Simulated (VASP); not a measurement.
CaS (Oldhamite): single point with PBE

Crystal: CaS (Oldhamite).

```
CELL_PARAMETERS angstrom
0.00000 2.86183 2.86183
2.86183 0.00000 2.86183
2.86183 2.86183 0.00000
ATOMIC_POSITIONS crystal
Ca 0.00000 0.00000 0.00000
S 0.50000 0.50000 0.50000
```

This cell differs from its parent crystal: volume scaled by 1.02.

```json
{
  "Program": "VASP 6.6.1",
  "Task": "single point",
  "Functional": "PBE",
  "Potentials or basis": "VASP PAW PBE potentials, release 64 (Ca_sv, S)",
  "Cutoff": "500 eV",
  "k mesh": "8 × 8 × 8",
  "Occupations": "fermi-dirac, width 0.05 eV",
  "Spin": "no spin polarisation"
}
```

- Pressure: -0.2 GPa
- Band gap on the k mesh: 2.39 eV, indirect (least direct gap 3.19 eV)

Levels at points of the mesh, in eV from the valence-band top:
```
           k point  band 4  band 5  band 6  band 7  band 8  band 9  band 10  band 11  band 12  band 13
(0.00, 0.00, 0.00)  -20.23  -11.28    0.00    0.00    0.00    4.05     4.17     4.17     4.17     4.75
(0.50, 0.00, 0.00)  -20.24  -10.50   -3.04   -1.13   -1.13    5.19     6.01     6.15     6.15     8.05
(0.50, 0.50, 0.00)  -20.27  -10.67   -2.24   -0.80   -0.80    2.39     5.57     5.94     6.70     6.73
```

Wall time 9.4 s on 1 thread of Intel(R) Xeon(R) 6975P-C (Granite Rapids) (shared host), peak memory 0.17 GiB.

 A k mesh can miss the band edges.
